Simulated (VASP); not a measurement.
# HfB2 (P6/mmm) in VASP: notebook

Runs on HfB2. Level: LDA. Tasks: relaxation of cell and atoms, single point.

Program: VASP 6.6.1. These are calculated values, not measurements. Logs are shortened: lines on timing, memory, paths and dates and some standing lists are left out, and cuts for length are marked.

**1. The cell of the first run**

The structure is hexagonal, space group P6/mmm (No. 191). The conventional cell has a = 3.140 Å, b = 3.140 Å, c = 3.480 Å, α = 90.00°, β = 90.00°, γ = 120.00°. Hf (site symmetry 6/mmm) has 12 B at 2.51 Å and 6 Hf at 3.14 Å within 3.3 Å. B (site symmetry -6m2) has 3 B at 1.81 Å within 2.4 Å.

**2. Relaxation of cell and atoms, LDA**

The input, INCAR:

```
PREC = Accurate
ENCUT = 500
EDIFF = 1E-7
ISMEAR = 0
SIGMA = 0.1
LREAL = False
LASPH = True
NELM = 120
ALGO = Normal
ISIF = 3
LWAVE = False
LCHARG = False
IBRION = 2
NSW = 100
EDIFFG = -0.05
GGA_COMPAT = False
NELMIN = 4
```

The input, KPOINTS:

```
regular mesh
0
Gamma
  9 9 6
```

The input, POSCAR:

```
HfB2
1.0
    3.1400000000      0.0000000000      0.0000000000
   -1.5700000000      2.7193197679      0.0000000000
    0.0000000000      0.0000000000      3.4800000000
Hf B
1 2
Direct
    0.0000000000      0.0000000000      0.0000000000
    0.3333333333      0.6666666667      0.5000000000
    0.6666666667      0.3333333333      0.5000000000
```

Potentials or basis: VASP PAW LDA potentials, release 64 (Hf_pv, B).

Command:

```bash
cat potpaw_LDA.64/Hf_pv/POTCAR potpaw_LDA.64/B/POTCAR > POTCAR
mpirun -np 1 vasp_std > vasp.out
```

OUTCAR:

```text
PREC = Accurate
   ENCUT = 500
   EDIFF = 1E-7
   ISMEAR = 0
   LREAL = False
   LASPH = True
   NELM = 120
   ISIF = 3
   IBRION = 2
   NSW = 100
   EDIFFG = -0.05
   NELMIN = 4

 ion  position               nearest neighbor table
   1  0.000  0.000  0.000-   2 2.51   3 2.51   2 2.51   3 2.51   3 2.51   3 2.51   2 2.51   2 2.51
                             3 2.51   3 2.51   2 2.51   2 2.51
   2  0.333  0.667  0.500-   3 1.81   3 1.81   3 1.81   1 2.51   1 2.51   1 2.51   1 2.51   1 2.51
                             1 2.51
   3  0.667  0.333  0.500-   2 1.81   2 1.81   2 1.81   1 2.51   1 2.51   1 2.51   1 2.51   1 2.51
                             1 2.51

  LATTYP: Found a hexagonal cell.
 ALAT       =     3.1400000000
 C/A-ratio  =     1.1082802548

  Lattice vectors:

 A1 = (   3.1400000000,   0.0000000000,   0.0000000000)
 A2 = (  -1.5700000000,   2.7193197679,   0.0000000000)
 A3 = (   0.0000000000,   0.0000000000,   3.4800000000)

Analysis of symmetry for initial positions (statically):
=====================================================================
 Subroutine PRICEL returns:
 Original cell was already a primitive cell.

 Routine SETGRP: Setting up the symmetry group for a
 hexagonal supercell.

 Subroutine GETGRP returns: Found 24 space group operations
 (whereof 24 operations were pure point group operations)
 out of a pool of 24 trial point group operations.

The static configuration has the point symmetry D_6h.

Analysis of symmetry for dynamics (positions and initial velocities):
=====================================================================
 Subroutine PRICEL returns:
 Original cell was already a primitive cell.

 Routine SETGRP: Setting up the symmetry group for a
 hexagonal supercell.

 Subroutine GETGRP returns: Found 24 space group operations
 (whereof 24 operations were pure point group operations)
 out of a pool of 24 trial point group operations.

The dynamic configuration has the point symmetry D_6h.

 Subroutine INISYM returns: Found 24 space group operations
 (whereof 24 operations are pure point group operations),
 and found     1 'primitive' translations

----------------------------------------------------------------------------------------

                                     Primitive cell

  volume of cell :      29.7146

  direct lattice vectors                    reciprocal lattice vectors
     3.140000000  0.000000000  0.000000000     0.318471338  0.183869512  0.000000000
    -1.570000000  2.719319768  0.000000000     0.000000000  0.367739025  0.000000000
     0.000000000  0.000000000  3.480000000     0.000000000  0.000000000  0.287356322

  length of vectors
     3.140000000  3.140000000  3.480000000     0.367739025  0.367739025  0.287356322

  position of ions in fractional coordinates (direct lattice)
     0.000000000  0.000000000  0.000000000
     0.333333333  0.666666667  0.500000000
     0.666666667  0.333333333  0.500000000

  ion indices of the primitive-cell ions
   primitive index   ion index
                 1           1
                 2           2
                 3           3

----------------------------------------------------------------------------------------

 KPOINTS: regular mesh

Automatic generation of k-mesh.
 Grid dimensions read from file:
 generate k-points for:    9    9    6

 Generating k-lattice:

  Cartesian coordinates                     Fractional coordinates (reciprocal lattice)
     0.035385704  0.020429946  0.000000000     0.111111111  0.000000000  0.000000000
     0.000000000  0.040859892  0.000000000     0.000000000  0.111111111  0.000000000
     0.000000000  0.000000000  0.047892720     0.000000000  0.000000000  0.166666667

  Length of vectors
     0.040859892  0.040859892  0.047892720

  Shift w.r.t. Gamma in fractional coordinates (k-lattice)
     0.000000000  0.000000000  0.000000000

 Subroutine IBZKPT returns following result:
 ===========================================

 Found     48 irreducible k-points:

 Following reciprocal coordinates:
            Coordinates               Weight
  0.000000  0.000000  0.000000      1.000000
  0.111111  0.000000  0.000000      6.000000
  0.222222  0.000000  0.000000      6.000000
  0.333333  0.000000  0.000000      6.000000
  0.444444  0.000000  0.000000      6.000000
  0.111111  0.111111  0.000000      6.000000
[... 16 lines left out ...]
  0.333333  0.222222  0.166667     24.000000
  0.333333  0.333333  0.166667      4.000000
 [... further k-points ...]
   k-points           NKPTS =     48   k-points in BZ     NKDIM =     48   number of bands    NBANDS=     12
   number of dos      NEDOS =    301   number of ions     NIONS =      3
   total plane-waves  NPLWV =  16128
   dimension x,y,z NGX =    24 NGY =   24 NGZ =   28
   dimension x,y,z NGXF=    48 NGYF=   48 NGZF=   56
   ions per type =               1   2
   NGX,Y,Z   is equivalent  to a cutoff of  12.71, 12.71, 13.38 a.u.
   NGXF,Y,Z  is equivalent  to a cutoff of  25.41, 25.41, 26.75 a.u.
 SYSTEM =  unknown system
   PREC   = accura    normal or accurate (medium, high low for compatibility)
   ISTART =      0    job   : 0-new  1-cont  2-samecut
   ICHARG =      2    charge: 1-file 2-atom 10-const
   ISPIN  =      1    spin polarized calculation?
   LNONCOLLINEAR =      F non collinear calculations
   LSORBIT =      F    spin-orbit coupling
   LASPH  =      T    aspherical Exc in radial PAW
   ENCUT  =  500.0 eV  36.75 Ry    6.06 a.u.   5.72  5.72  6.34*2*pi/ulx,y,z
   NELM   =    120;   NELMIN=  4; NELMDL= -5     # of ELM steps
   EDIFF  = 0.1E-06   stopping-criterion for ELM
   LREAL  =      F    real-space projection
   EDIFFG = -.5E-01   stopping-criterion for IOM
   NSW    =    100    number of steps for IOM
   IBRION =      2    ionic relax: 0-MD 1-quasi-New 2-CG
   NFREE  =      1    steps in history (QN), initial steepest desc. (CG)
   ISIF   =      3    stress and relaxation
   ISYM   =      2    0-nonsym 1-usesym 2-fastsym
   POTIM  = 0.5000    time-step for ionic-motion
   TEBEG  =    0.0;   TEEND  =   0.0 temperature during run
   PSTRESS=    0.0 pullay stress
   NELECT =      16.0000    total number of electrons
   NUPDOWN=      -1.0000    fix difference up-down
   EMIN   =  10.00;   EMAX   =-10.00  energy-range for DOS
   EFERMI =   0.00;   METHOD = LEGACY
   ISMEAR =     0;   SIGMA  =   0.10  broadening in eV -4-tet -1-fermi 0-gaus
   EFERMI_NEDOS =   21; number of points for ismear=-14 and -15
   IALGO  =     38    algorithm
   IMIX   =      4    mixing-type and parameters
     AMIX     =   0.40;   BMIX     =  1.00
     AMIX_MAG =   1.60;   BMIX_MAG =  1.00
  volume/ion in A,a.u.               =       9.90        66.84
  Fermi-wavevector in a.u.,A,eV,Ry     =   1.331860  2.516850 24.134693  1.773850
  Thomas-Fermi vector in A             =   2.460838
   LORBIT       =      0    0 simple, 1 ext, 2 COOP (PROOUT), +10 PAW based schemes
   GGA     = CA    functional components
   LHFCALC =     F    Hartree Fock is set to
   AEXX    =    0.0000 exact exchange contribution
   IVDW    =     0    specifies the selected vdW correction
   LEPSILON=     F    determine dielectric tensor
   LRPA    =     F    only Hartree local field effects (RPA)
 conjugate gradient relaxation of ions
 non-spin polarized calculation
 Gauss-broadening in eV      SIGMA  =   0.10
  energy-cutoff  :      500.00
  volume of cell :       29.71
 maximum number of plane-waves:       769
 NGX is ok and might be reduce to    24

--------------------------------------- Ionic step        1  -------------------------------------------

 number of electron      15.9999998 magnetization

 Free energy of the ion-electron system (eV)
  ---------------------------------------------------
  ext. energy  EPLUGINS =         0.00000000
  ---------------------------------------------------
  free energy    TOTEN  =       -28.91100683 eV

  energy without entropy =      -28.90843823  energy(sigma->0) =      -28.90972253

------------------------ aborting loop because EDIFF is reached ----------------------------------------

  FORCE on cell =-STRESS in cart. coord.  units (eV):
  Direction    XX          YY          ZZ          XY          YZ          ZX
  --------------------------------------------------------------------------------------
  -------------------------------------------------------------------------------------
  Total       -1.7441743     -1.7441743     -1.8867973      0.0000000      0.0000000      0.0000000
  in kB      -94.0440460    -94.0440460   -101.7341267      0.0000000      0.0000000      0.0000000
  external PRESSURE =     -96.6074062 kB  Pullay stress =       0.0000000 kB

 VOLUME and BASIS-vectors are now :
 -----------------------------------------------------------------------------
  energy-cutoff  :      500.00
  volume of cell :       29.71
      direct lattice vectors                 reciprocal lattice vectors
     3.140000000  0.000000000  0.000000000     0.318471338  0.183869512  0.000000000
    -1.570000000  2.719319768  0.000000000     0.000000000  0.367739025  0.000000000
     0.000000000  0.000000000  3.480000000     0.000000000  0.000000000  0.287356322
[... 112 lines left out ...]
 POSITION                                       TOTAL-FORCE (eV/Angst)
 -----------------------------------------------------------------------------------
      3.10166      0.00000      3.43404         0.000000     -0.000000      0.000000
     -0.00000      1.79075      1.71702         0.000000      0.000000      0.000000
      1.55083      0.89537      1.71702        -0.000000      0.000000      0.000000
 -----------------------------------------------------------------------------------
    total drift:                                0.000000      0.000000     -0.000000

  FREE ENERGIE OF THE ION-ELECTRON SYSTEM (eV)
  ---------------------------------------------------
  free  energy   TOTEN  =       -28.9451256740 eV

  energy  without entropy=      -28.9426353330  energy(sigma->0) =      -28.94388050

--------------------------------------- Ionic step        5  -------------------------------------------

 number of electron      16.0000000 magnetization

 Free energy of the ion-electron system (eV)
  ---------------------------------------------------
  ext. energy  EPLUGINS =         0.00000000
  ---------------------------------------------------
  free energy    TOTEN  =       -28.94546963 eV

  energy without entropy =      -28.94298601  energy(sigma->0) =      -28.94422782

 E-fermi :   8.0154     XC(G=0): -12.8999

 val. band max:        7.9575074954   @ k =   0.2222   0.2222   0.0000
 cond. band min:       8.1025258947   @ k =   0.3333   0.2222   0.0000
 fundamental gap:      0.1450183993
 Fermi energy:         8.0154254978

 k-point     1 :       0.0000    0.0000    0.0000
  band No.  band energies     occupation
      1     -22.3915      2.00000
      2     -21.8344      2.00000
      3     -21.8344      2.00000
      4      -5.8066      2.00000
      5       4.8882      2.00000
      6       4.9664      2.00000
      7       4.9664      2.00000
      8       5.3363      2.00000
      9      12.0990      0.00000
     10      12.0990      0.00000
     11      12.8140      0.00000
     12      12.8140      0.00000

 k-point     2 :       0.1111    0.0000    0.0000
  band No.  band energies     occupation
      1     -22.3735      2.00000
      2     -21.9442      2.00000
      3     -21.8586      2.00000
      4      -5.5315      2.00000
      5       4.2763      2.00000
      6       4.9656      2.00000
      7       5.0762      2.00000
      8       5.1518      2.00000
      9      11.2452      0.00000
     10      11.9114      0.00000
     11      11.9191      0.00000
     12      12.4241      0.00000
[... 316 lines left out ...]
 k-point    24 :       0.3333    0.3333    0.1667
  band No.  band energies     occupation
      1     -22.4362      2.00000
      2     -22.4362      2.00000
      3     -22.2879      2.00000
      4      -0.4697      2.00000
      5      -0.4697      2.00000
      6       0.5994      2.00000
      7       5.1137      2.00000
      8       5.1137      2.00000
      9      10.8742      0.00000
     10      10.8742      0.00000
     11      11.7680      0.00000
     12      16.9876      0.00000

 [... further k-points ...]

------------------------ aborting loop because EDIFF is reached ----------------------------------------

  FORCE on cell =-STRESS in cart. coord.  units (eV):
  Direction    XX          YY          ZZ          XY          YZ          ZX
  --------------------------------------------------------------------------------------
  -------------------------------------------------------------------------------------
  Total        0.0180487      0.0180487      0.0120499      0.0000000     -0.0000000     -0.0000000
  in kB        1.0109068      1.0109068      0.6749166      0.0000000     -0.0000000     -0.0000000
  external PRESSURE =       0.8989101 kB  Pullay stress =       0.0000000 kB

 VOLUME and BASIS-vectors are now :
 -----------------------------------------------------------------------------
  energy-cutoff  :      500.00
  volume of cell :       28.61
      direct lattice vectors                 reciprocal lattice vectors
     3.105428318 -0.000000000  0.000000000     0.322016771  0.185916469  0.000000000
    -1.552714159  2.689379813 -0.000000000     0.000000000  0.371832939  0.000000000
     0.000000000 -0.000000000  3.425081127    -0.000000000 -0.000000000  0.291963887

 POSITION                                       TOTAL-FORCE (eV/Angst)
 -----------------------------------------------------------------------------------
     -1.55271      2.68938     -0.00000        -0.000000      0.000000     -0.000000
     -0.00000      1.79292      1.71254         0.000000     -0.000000     -0.000000
      1.55271      0.89646      1.71254        -0.000000      0.000000      0.000000
 -----------------------------------------------------------------------------------
    total drift:                               -0.000000      0.000000     -0.000000

  FREE ENERGIE OF THE ION-ELECTRON SYSTEM (eV)
  ---------------------------------------------------
  free  energy   TOTEN  =       -28.9454696349 eV

  energy  without entropy=      -28.9429860136  energy(sigma->0) =      -28.94422782

 reached required accuracy - stopping structural energy minimisation
```

Wall time 39 s (1 thread of Intel Xeon 8259CL, shared host); peak memory 0.15 GiB.

Results:

- Free energy: -28.9455 eV
- Relaxed volume: 9.54 Å³/atom
- Relaxed cell: a = 3.105 Å, b = 3.105 Å, c = 3.425 Å, α = 90.00°, β = 90.00°, γ = 120.00°
- Space group after relaxing (to 0.1 Å): P6/mmm (No. 191)
- Energy gained by relaxing: 11.5 meV/atom
- Ionic steps: 5
- Pressure after relaxing: 0.1 GPa
- Band gap on the k mesh: zero (bands 8 and 9 overlap by 0.76 eV)

The path:
| step | energy change (eV) | largest force (eV/Å) | pressure (GPa) | volume (Å³) |
| --- | --- | --- | --- | --- |
| 1 | 0.0000 | 0.0000 | -9.66 | 29.71 |
| 2 | 0.0301 | 0.0000 | 15.36 | 27.22 |
| 3 | -0.0341 | 0.0000 | -0.10 | 28.63 |
| 4 | -0.0341 | 0.0000 | 0.10 | 28.61 |
| 5 | -0.0345 | 0.0000 | 0.09 | 28.61 |

Final structure:
```
Hf B
1.0
     3.10543    0.00000    0.00000
    -1.55271    2.68938    0.00000
     0.00000    0.00000    3.42508
Hf B
1 2
Direct
  0.00000 0.00000 0.00000
  0.33333 0.66667 0.50000
  0.66667 0.33333 0.50000
```

Caveat: spin-orbit coupling is left out, which moves the levels of the heavy elements. LDA usually gives volumes a few per cent too small.

**3. Single point, LDA (8.66 Å³/atom)**

This run uses another cell than the first one, of 8.66 Å³/atom.

The input, INCAR:

```
PREC     = Accurate       # precision mode
ENCUT    = 500            # plane-wave cutoff, eV
EDIFF    = 1E-6           # SCF threshold, eV
ISMEAR   = 0              # smearing method
SIGMA    = 0.1            # smearing width, eV
LREAL    = False          # projectors in reciprocal space
LASPH    = True           # aspherical terms in the spheres
NELM     = 120            # most SCF steps
ALGO     = Normal         # electronic algorithm
ISIF     = 2              # what is computed and relaxed
LWAVE    = False          # write WAVECAR
LCHARG   = False          # write CHGCAR
GGA      = CA             # functional
NBANDS   = 15             # bands
GGA_COMPAT= False
```

The input, KPOINTS:

```
Automatic mesh
0
Gamma
  15 15 12
```

The input, POSCAR:

```
HfB2
1.0
    3.0134175633      0.0000000000      0.0000000000
   -1.5067087817      2.6096961620      0.0000000000
    0.0000000000      0.0000000000      3.3023265252
Hf B
1 2
Direct
    0.0000000000      0.0000000000      0.0000000000
    0.3333333333      0.6666666667      0.5000000000
    0.6666666667      0.3333333333      0.5000000000
```

Potentials or basis: VASP PAW LDA potentials, release 64 (Hf_pv, B).

Command:

```bash
cat potpaw_LDA.64/Hf_pv/POTCAR potpaw_LDA.64/B/POTCAR > POTCAR
mpirun -np 1 vasp_std > vasp.out
```

Wall time 40 s (1 thread of Intel Xeon 8259CL, shared host); peak memory 0.19 GiB.

Results (log left out):

| Property | Result |
| --- | --- |
| Free energy | -28.7054 eV |
| Pressure | 32.4 GPa |
| Band gap on the k mesh | zero (bands 8 and 9 overlap by 1.09 eV) |

Stress tensor (GPa, compression positive):
```
32.05  0.00  0.00
 0.00 32.05  0.00
 0.00  0.00 33.18
```

Levels at points of the mesh, in eV from the Fermi level:
```csv
k point,band 6,band 7,band 8,band 9,band 10,band 11
"(0.00, 0.00, 0.00)",-3.29,-3.29,-2.50,4.63,4.63,5.45
"(0.00, 0.00, 0.50)",-1.28,-1.28,0.19,0.19,1.04,1.04
```

Caveat: the cell stands under pressure; spin-orbit coupling is left out, which moves the levels of the heavy elements.

**4. Single point, LDA (8.94 Å³/atom)**

This run uses another cell than the first one, of 8.94 Å³/atom.

The input, INCAR:

```
PREC     = Accurate       # precision mode
ENCUT    = 500            # plane-wave cutoff, eV
EDIFF    = 1E-6           # SCF threshold, eV
ISMEAR   = 0              # smearing method
SIGMA    = 0.1            # smearing width, eV
LREAL    = F              # projectors in reciprocal space
LASPH    = T              # aspherical terms in the spheres
NELM     = 120            # most SCF steps
ALGO     = Normal         # electronic algorithm
ISIF     = 2              # what is computed and relaxed
LWAVE    = F              # write WAVECAR
LCHARG   = F              # write CHGCAR
NBANDS   = 15             # bands
GGA_COMPAT= F
```

The input, KPOINTS:

```
regular mesh
0
Gamma
  15 15 12
```

The input, POSCAR:

```
HfB2
1.0
    3.0441887858      0.0000000000      0.0000000000
   -1.5220943929      2.6363448224      0.0000000000
    0.0000000000      0.0000000000      3.3425810061
Hf B
1 2
Direct
    0.0000000000      0.0000000000      0.0000000000
    0.3333333333      0.6666666667      0.5000000000
    0.6666666667      0.3333333333      0.5000000000
```

Command:

```bash
cat potpaw_LDA.64/Hf_pv/POTCAR potpaw_LDA.64/B/POTCAR > POTCAR
mpirun -np 1 vasp_std > vasp.out
```

It took 35 s on 1 thread of Intel Xeon 8259CL, shared host; peak memory 0.19 GiB.

The run converged. Its results:

* Free energy: -28.8460 eV
* Pressure: 20.2 GPa
* Band gap on the k mesh: zero (bands 8 and 9 overlap by 1.06 eV)

Stress tensor (GPa, compression positive):
```
19.93  0.00  0.00
 0.00 19.93  0.00
 0.00  0.00 20.84
```

Levels at points of the mesh, in eV from the Fermi level:
| k point | band 4 | band 5 | band 6 | band 7 | band 8 | band 9 | band 10 | band 11 | band 12 | band 13 |
| --- | --- | --- | --- | --- | --- | --- | --- | --- | --- | --- |
| (0.00, 0.00, 0.00) | -14.14 | -3.25 | -3.19 | -3.19 | -2.56 | 4.45 | 4.45 | 5.24 | 5.24 | 5.41 |
| (0.00, 0.00, 0.50) | -11.15 | -8.67 | -1.26 | -1.26 | 0.20 | 0.20 | 1.02 | 1.02 | 2.61 | 5.32 |

Caveat: the cell stands under pressure; spin-orbit coupling is left out, which moves the levels of the heavy elements.

**5. Overview**

| task | cell | k mesh | gap on the mesh (eV) | pressure (GPa) |
| --- | --- | --- | --- | --- |
| relaxation of cell and atoms | relaxed from a = 3.140, b = 3.140, c = 3.480 Å, angles 90.0, 90.0, 120.0°, 3 atoms | 9 × 9 × 6 | none | 0.1 |
| single point | a = 3.013, b = 3.013, c = 3.302 Å, angles 90.0, 90.0, 120.0°, 3 atoms | 15 × 15 × 12 | none | 32.4 |
| single point | a = 3.044, b = 3.044, c = 3.343 Å, angles 90.0, 90.0, 120.0°, 3 atoms | 15 × 15 × 12 | none | 20.2 |

Alike in all rows: level LDA; potentials or basis VASP PAW LDA potentials, release 64 (Hf_pv, B); no spin polarisation; cutoff (eV) 500; smearing gaussian 0.1 eV.

Caveats: spin-orbit coupling is left out, which moves the levels of the heavy elements; the cell stands under pressure (at least some runs).

Absolute energies hang on the potentials; compare differences alone.

The gap in the log of VASP goes by the Fermi energy; the results here count the filled bands.